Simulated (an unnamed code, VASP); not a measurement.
**Two plane-wave programs on MgO**

INCAR

```
SYSTEM = MgO
ALGO = Normal
EDIFF = 1E-6
ENCUT = 600
GGA_COMPAT = .FALSE.
ISIF = 2
ISMEAR = 0
LASPH = .TRUE.
LCHARG = .TRUE.
LELF = .TRUE.
LREAL = .FALSE.
LVHAR = .TRUE.
LWAVE = .FALSE.
NBANDS = 16
NELM = 120
PREC = Accurate
SIGMA = 0.1
```

KPOINTS

```
k-points
0
G
  6 6 4
  0 0 0
```

File POSCAR:

```
MgO
1.0
    3.4863778627      0.0000000000      0.0000000000
   -1.7431889314      3.0192917963      0.0000000000
    0.0000000000      0.0000000000      4.1780412200
Mg O
2 2
Direct
    0.6666666700      0.3333333300      0.7500000000
    0.3333333300      0.6666666700      0.2500000000
    0.6666666700      0.3333333300      0.2500000000
    0.3333333300      0.6666666700      0.7500000000
```

Input for the unnamed code:

```yaml
crystal:
  lattice:
    - [3.4863778627, 0.0, 0.0]
    - [-1.7431889314, 3.0192917963, 0.0]
    - [0.0, 0.0, 4.17804122]
  atoms:
    - { symbol: Mg, position: [0.66666667, 0.33333333, 0.75] }
    - { symbol: Mg, position: [0.33333333, 0.66666667, 0.25] }
    - { symbol: O, position: [0.66666667, 0.33333333, 0.25] }
    - { symbol: O, position: [0.33333333, 0.66666667, 0.75] }
basis:
  ecutwfc: 420
kpoints:
  mp_grid: { grid: [6, 6, 4] }
hamiltonian:
  xc: lda
scf:
  occupations: { method: gaussian, width: 0.1 }
output:
  forces: true
  stress: true
  eigenvalues: true
```

Alike in both runs: task single point; functional LDA; k mesh 6 × 6 × 4; occupations gaussian, width 0.1 eV; no spin polarisation.

```csv
,VASP,unnamed code
version,VASP 6.6.1,unnamed code
potentials or method,"VASP PAW LDA potentials, release 64 (Mg, O)","scalar-relativistic, plane waves, PAW"
plane-wave cutoff (eV),600,420
valence electrons in the cell,16,32
```

|  | VASP | unnamed code | unnamed code less VASP |
| --- | --- | --- | --- |
| gap on the k mesh at the Fermi level (eV) | 3.33 | 3.34 | +0.003 |
| least direct gap on the mesh (eV) | 3.33 | 3.34 | +0.003 |
| pressure (GPa) | -6.0 | -4.0 | +1.94 |
| traceless stress, the component that is largest in VASP (GPa) | -0.03 | -0.15 | -0.124 |

LDA's correlation is that of Perdew and Zunger in VASP and of Perdew and Wang (1992) in the unnamed code. VASP's potentials hold 16 valence electrons a cell and the unnamed code's 32, so a difference there can come from the potentials and not from the codes.

How long it took:

|  | unnamed code | VASP |
| --- | --- | --- |
| wall time | 0.75 s | not given |
| run on | 1 thread | 1 core |
| processor | Intel Xeon Platinum 8488C (Sapphire Rapids) | Intel Xeon 8259CL |
| launch command | `dft run input.yaml --threads 1 --pin off --max-ram 3072MiB --backend cpu --events-out ev --progress --plain --runs-dir out` | `mpirun -np 1 vasp_std > vasp.out` |

Each run was timed once on a shared host, so it is rough. A run may also have computed things that aren't shown. The unnamed code was a development build.
